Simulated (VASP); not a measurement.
# SnH2 (Fm-3m) in VASP: notebook

The runs below take SnH2 through single point, relaxation of cell and atoms, with PBE.

All numbers are computed with VASP 6.6.1; they aren't measurements. Logs are shortened: lines on timing, memory, paths and dates and some standing lists are left out, and cuts for length are marked.

## Step 1: The cell of the first run

It takes space group Fm-3m (No. 225, cubic). The conventional cell has a = 5.346 Å, b = 5.346 Å, c = 5.346 Å, α = 90.00°, β = 90.00°, γ = 90.00°. Within 3.1 Å of Sn (site symmetry m-3m) lie 8 H at 2.31 Å. H (site symmetry -43m) has 4 Sn at 2.31 Å and 6 H at 2.67 Å within 3.1 Å.

## Step 2: Single point, PBE

Input file INCAR:

```
PREC     = Accurate       # precision mode
ENCUT    = 520            # plane-wave cutoff, eV
EDIFF    = 1E-7           # SCF threshold, eV
ISMEAR   = 0              # smearing method
SIGMA    = 0.1            # smearing width, eV
LREAL    = F              # projectors in reciprocal space
LASPH    = T              # aspherical terms in the spheres
NELM     = 60             # most SCF steps
ALGO     = Normal         # electronic algorithm
ISIF     = 2              # what is computed and relaxed
LWAVE    = F              # write WAVECAR
LCHARG   = F              # write CHGCAR
GGA      = PE             # functional
NBANDS   = 15             # bands
```

Input file KPOINTS:

```
Automatic mesh
0
Gamma
  8 8 8
```

Input file POSCAR:

```
SnH2
1.0
    0.0000000000      2.6728722591      2.6728722591
    2.6728722591      0.0000000000      2.6728722591
    2.6728722591      2.6728722591      0.0000000000
Sn H
1 2
Direct
    0.0000000000      0.0000000000      0.0000000000
    0.7500000000      0.7500000000      0.7500000000
    0.2500000000      0.2500000000      0.2500000000
```

Potentials or basis: VASP PAW PBE potentials, release 64 (Sn_d, H).

Command:

```sh
cat potpaw_PBE.64/Sn_d/POTCAR potpaw_PBE.64/H/POTCAR > POTCAR
mpirun -np 1 vasp_std > vasp.out
```

OUTCAR:

```text
PREC = Accurate
   ENCUT = 520
   EDIFF = 1E-7
   ISMEAR = 0
   LREAL = F
   LASPH = T
   NELM = 60
   ISIF = 2
   GGA = PE

 ion  position               nearest neighbor table
   1  0.000  0.000  0.000-   2 2.31   2 2.31   2 2.31   2 2.31   3 2.31   3 2.31   3 2.31   3 2.31

   2  0.750  0.750  0.750-   1 2.31   1 2.31   1 2.31   1 2.31
   3  0.250  0.250  0.250-   1 2.31   1 2.31   1 2.31   1 2.31

  LATTYP: Found a face centered cubic cell.
 ALAT       =     5.3457445182

  Lattice vectors:

 A1 = (   0.0000000000,   2.6728722591,   2.6728722591)
 A2 = (   2.6728722591,   0.0000000000,   2.6728722591)
 A3 = (   2.6728722591,   2.6728722591,   0.0000000000)

Analysis of symmetry for initial positions (statically):
=====================================================================
 Subroutine PRICEL returns:
 Original cell was already a primitive cell.

 Routine SETGRP: Setting up the symmetry group for a
 face centered cubic supercell.

 Subroutine GETGRP returns: Found 48 space group operations
 (whereof 48 operations were pure point group operations)
 out of a pool of 48 trial point group operations.

The static configuration has the point symmetry O_h .

Analysis of symmetry for dynamics (positions and initial velocities):
=====================================================================
 Subroutine PRICEL returns:
 Original cell was already a primitive cell.

 Routine SETGRP: Setting up the symmetry group for a
 face centered cubic supercell.

 Subroutine GETGRP returns: Found 48 space group operations
 (whereof 48 operations were pure point group operations)
 out of a pool of 48 trial point group operations.

The dynamic configuration has the point symmetry O_h .

 Subroutine INISYM returns: Found 48 space group operations
 (whereof 48 operations are pure point group operations),
 and found     1 'primitive' translations

----------------------------------------------------------------------------------------

                                     Primitive cell

  volume of cell :      38.1913

  direct lattice vectors                    reciprocal lattice vectors
     0.000000000  2.672872259  2.672872259    -0.187064682  0.187064682  0.187064682
     2.672872259  0.000000000  2.672872259     0.187064682 -0.187064682  0.187064682
     2.672872259  2.672872259  0.000000000     0.187064682  0.187064682 -0.187064682
[... 95 lines left out ...]
   TEBEG  =    0.0;   TEEND  =   0.0 temperature during run
   PSTRESS=    0.0 pullay stress
   NELECT =      16.0000    total number of electrons
   NUPDOWN=      -1.0000    fix difference up-down
   EMIN   =  10.00;   EMAX   =-10.00  energy-range for DOS
   EFERMI =   0.00;   METHOD = LEGACY
   ISMEAR =     0;   SIGMA  =   0.10  broadening in eV -4-tet -1-fermi 0-gaus
   EFERMI_NEDOS =   21; number of points for ismear=-14 and -15
   IALGO  =     38    algorithm
   IMIX   =      4    mixing-type and parameters
     AMIX     =   0.40;   BMIX     =  1.00
     AMIX_MAG =   1.60;   BMIX_MAG =  1.00
  volume/ion in A,a.u.               =      12.73        85.91
  Fermi-wavevector in a.u.,A,eV,Ry     =   1.224973  2.314864 20.416353  1.500560
  Thomas-Fermi vector in A             =   2.360028
   LORBIT       =      0    0 simple, 1 ext, 2 COOP (PROOUT), +10 PAW based schemes
   GGA     = PE    functional components
   LHFCALC =     F    Hartree Fock is set to
   AEXX    =    0.0000 exact exchange contribution
   IVDW    =     0    specifies the selected vdW correction
   LEPSILON=     F    determine dielectric tensor
   LRPA    =     F    only Hartree local field effects (RPA)
 non-spin polarized calculation
 Gauss-broadening in eV      SIGMA  =   0.10
  energy-cutoff  :      520.00
  volume of cell :       38.19
 maximum number of plane-waves:      1056
   NGX = 13   NGY = 13   NGZ = 13

 number of electron      15.9999990 magnetization

 Free energy of the ion-electron system (eV)
  ---------------------------------------------------
  ext. energy  EPLUGINS =         0.00000000
  ---------------------------------------------------
  free energy    TOTEN  =        -9.05736009 eV

  energy without entropy =       -9.05493322  energy(sigma->0) =       -9.05614666

 E-fermi :   5.9816     XC(G=0):  -9.6621

 val. band max:        5.6697334182   @ k =  -0.3750   0.3750   0.1250
 cond. band min:       6.0566448188   @ k =  -0.2500   0.3750   0.1250
 fundamental gap:      0.3869114006
 Fermi energy:         5.9815651169

 k-point     1 :       0.0000    0.0000    0.0000
  band No.  band energies     occupation
      1     -15.9706      2.00000
      2     -15.9706      2.00000
      3     -15.9706      2.00000
      4     -15.9459      2.00000
      5     -15.9459      2.00000
      6      -5.5859      2.00000
      7       4.9034      2.00000
      8      10.3262      0.00000
      9      10.3262      0.00000
     10      10.3262      0.00000
     11      10.8268      0.00000
     12      13.8251      0.00000
     13      13.8251      0.00000
     14      13.8251      0.00000
[... 401 lines left out ...]
      2     -15.9708      2.00000
      3     -15.9468      2.00000
      4     -15.9346      2.00000
      5     -15.9171      2.00000
      6      -1.7815      2.00000
      7      -0.1683      2.00000
      8       3.3912      2.00000
      9       6.7627      0.00000
     10       9.9643      0.00000
     11      10.3400      0.00000
     12      15.5036      0.00000
     13      15.9131      0.00000
     14      18.1961      0.00000
     15      18.2964      0.00000

 [... further k-points ...]

------------------------ aborting loop because EDIFF is reached ----------------------------------------

  FORCE on cell =-STRESS in cart. coord.  units (eV):
  Direction    XX          YY          ZZ          XY          YZ          ZX
  --------------------------------------------------------------------------------------
  -------------------------------------------------------------------------------------
  Total       -0.0051880     -0.0051880     -0.0051880      0.0000000      0.0000000      0.0000000
  in kB       -0.2176423     -0.2176423     -0.2176423      0.0000000      0.0000000      0.0000000
  external PRESSURE =      -0.2176423 kB  Pullay stress =       0.0000000 kB

 VOLUME and BASIS-vectors are now :
 -----------------------------------------------------------------------------
  energy-cutoff  :      520.00
  volume of cell :       38.19
      direct lattice vectors                 reciprocal lattice vectors
     0.000000000  2.672872259  2.672872259    -0.187064682  0.187064682  0.187064682
     2.672872259  0.000000000  2.672872259     0.187064682 -0.187064682  0.187064682
     2.672872259  2.672872259  0.000000000     0.187064682  0.187064682 -0.187064682

 POSITION                                       TOTAL-FORCE (eV/Angst)
 -----------------------------------------------------------------------------------
      0.00000      0.00000      0.00000        -0.000000     -0.000000      0.000000
      4.00931      4.00931      4.00931         0.000000      0.000000     -0.000000
      1.33644      1.33644      1.33644        -0.000000     -0.000000     -0.000000
 -----------------------------------------------------------------------------------
    total drift:                               -0.000000     -0.000000      0.000000

  FREE ENERGIE OF THE ION-ELECTRON SYSTEM (eV)
  ---------------------------------------------------
  free  energy   TOTEN  =        -9.0573600932 eV

  energy  without entropy=       -9.0549332177  energy(sigma->0) =       -9.05614666
```

OSZICAR:

```text
N       E                     dE             d eps       ncg     rms          rms(c)
DAV:   1     0.923592488022E+02    0.92359E+02   -0.78036E+03   891   0.144E+03
DAV:   2    -0.152986173689E+01   -0.93889E+02   -0.88660E+02   961   0.351E+02
DAV:   3    -0.928090412687E+01   -0.77510E+01   -0.77083E+01  1073   0.793E+01
DAV:   4    -0.945416979180E+01   -0.17327E+00   -0.17323E+00  1087   0.127E+01
DAV:   5    -0.946015383874E+01   -0.59840E-02   -0.59840E-02  1180   0.233E+00    0.347E+00
DAV:   6    -0.912736098994E+01    0.33279E+00   -0.15541E-01  1155   0.452E+00    0.161E+00
DAV:   7    -0.905471836898E+01    0.72643E-01   -0.13312E-01  1095   0.266E+00    0.301E-01
DAV:   8    -0.905698057673E+01   -0.22622E-02   -0.19957E-02  1122   0.161E+00    0.112E-01
DAV:   9    -0.905728991095E+01   -0.30933E-03   -0.41550E-04  1110   0.226E-01    0.581E-02
DAV:  10    -0.905735614961E+01   -0.66239E-04   -0.14397E-04  1011   0.144E-01    0.213E-02
DAV:  11    -0.905736260244E+01   -0.64528E-05   -0.21799E-05  1094   0.606E-02    0.810E-03
DAV:  12    -0.905736031714E+01    0.22853E-05   -0.26485E-06  1088   0.243E-02    0.211E-03
DAV:  13    -0.905735994803E+01    0.36911E-06   -0.54258E-07  1017   0.819E-03    0.102E-03
DAV:  14    -0.905736006674E+01   -0.11871E-06   -0.25995E-08   659   0.157E-03    0.217E-04
DAV:  15    -0.905736009321E+01   -0.26470E-07   -0.31065E-09   540   0.519E-04
   1 F= -.90573601E+01 E0= -.90561467E+01  d E =-.242688E-02
```

Wall time 20 s (1 thread of Intel Xeon 8259CL, shared host); peak memory 0.16 GiB.

Results:

- Free energy: -9.0574 eV
- Pressure: 0.0 GPa
- Band gap on the k mesh: zero (band 8 reaches 10.33 eV, above the bottom of band 9 at 5.00 eV)

Caveat: spin-orbit coupling is left out, which moves the levels of the heavy elements.

## Step 3: Relaxation of cell and atoms, PBE

This run uses another cell than the first one, of 6.90 Å³/atom, 0.542 times its volume.

Input file INCAR:

```
SYSTEM = SnH2
ALGO     = Normal         ! electronic algorithm
EDIFF    = 1E-7           ! SCF threshold, eV
EDIFFG   = -0.05          ! ionic threshold
ENCUT    = 600            ! plane-wave cutoff, eV
GGA      = PE             ! functional
IBRION   = 2              ! ionic algorithm
ISIF     = 3              ! what is computed and relaxed
ISMEAR   = 0              ! smearing method
LASPH    = .True.         ! aspherical terms in the spheres
LCHARG   = .False.        ! write CHGCAR
LREAL    = .False.        ! projectors in reciprocal space
LWAVE    = .False.        ! write WAVECAR
NELM     = 80             ! most SCF steps
NSW      = 80             ! ionic steps
PREC     = Accurate       ! precision mode
SIGMA    = 0.1            ! smearing width, eV
```

Input file KPOINTS:

```
k-points
0
Gamma
  8 8 8
  0 0 0
```

Input file POSCAR:

```
SnH2
1.0
    0.0000000000      2.1794425878      2.1794425878
    2.1794425878      0.0000000000      2.1794425878
    2.1794425878      2.1794425878      0.0000000000
Sn H
1 2
Direct
    0.0000000000      0.0000000000      0.0000000000
    0.7500000000      0.7500000000      0.7500000000
    0.2500000000      0.2500000000      0.2500000000
```

Potentials or basis: VASP PAW PBE potentials, release 64 (Sn_d, H).

Command:

```sh
cat potpaw_PBE.64/Sn_d/POTCAR potpaw_PBE.64/H/POTCAR > POTCAR
mpirun -np 1 vasp_std > vasp.out
```

Wall time 36 s (1 thread of Intel Xeon 8259CL, shared host); peak memory 0.16 GiB.

Results (log left out):

```yaml
Free_energy: -9.0308 eV
Relaxed_volume: 12.56 Å³/atom
Relaxed_cell: a = 3.763 Å, b = 3.763 Å, c = 3.763 Å, α = 60.00°, β = 60.00°, γ = 60.00°
Space_group_after_relaxing_to_0.05_Å: Fm-3m (No. 225)
Energy_gained_by_relaxing: 1120.7 meV/atom
Ionic_steps: 3
Pressure_after_relaxing: 0.4 GPa
Band_gap_on_the_k_mesh: zero (band 8 reaches 10.54 eV, above the bottom of band 9 at 5.11 eV)
```

Step by step:
```
step  energy change (eV)  largest force (eV/Å)  pressure (GPa)  volume (Å³)
   1              0.0000                0.0000          104.29        20.70
   2             -3.3604                0.0000            1.07        37.29
   3             -3.3622                0.0000            0.44        37.67
```

Final structure:
```xyz
3
Lattice="0.0000 2.6607 2.6607 2.6607 0.0000 2.6607 2.6607 2.6607 0.0000" Properties=species:S:1:pos:R:3 pbc="T T T"
Sn    0.0000    0.0000    0.0000
H     3.9910    3.9910    3.9910
H     1.3303    1.3303    1.3303
```

Levels at points of the mesh, in eV from the Fermi level:
| k point | band 4 | band 5 | band 6 | band 7 | band 8 | band 9 | band 10 | band 11 | band 12 |
| --- | --- | --- | --- | --- | --- | --- | --- | --- | --- |
| (0.00, 0.00, 0.00) | -21.91 | -21.91 | -11.66 | -1.08 | 4.43 | 4.43 | 4.43 | 5.01 | 7.90 |
| (0.50, 0.00, 0.00) | -21.88 | -21.88 | -8.44 | -6.71 | 0.43 | 2.87 | 2.87 | 3.83 | 7.59 |
| (0.50, 0.50, 0.00) | -21.87 | -21.87 | -6.86 | -6.24 | -2.73 | 0.32 | 0.32 | 3.80 | 9.51 |

Caveat: the volume moved by over 15 % at a fixed basis, so the end points are rough; spin-orbit coupling is left out, which moves the levels of the heavy elements.
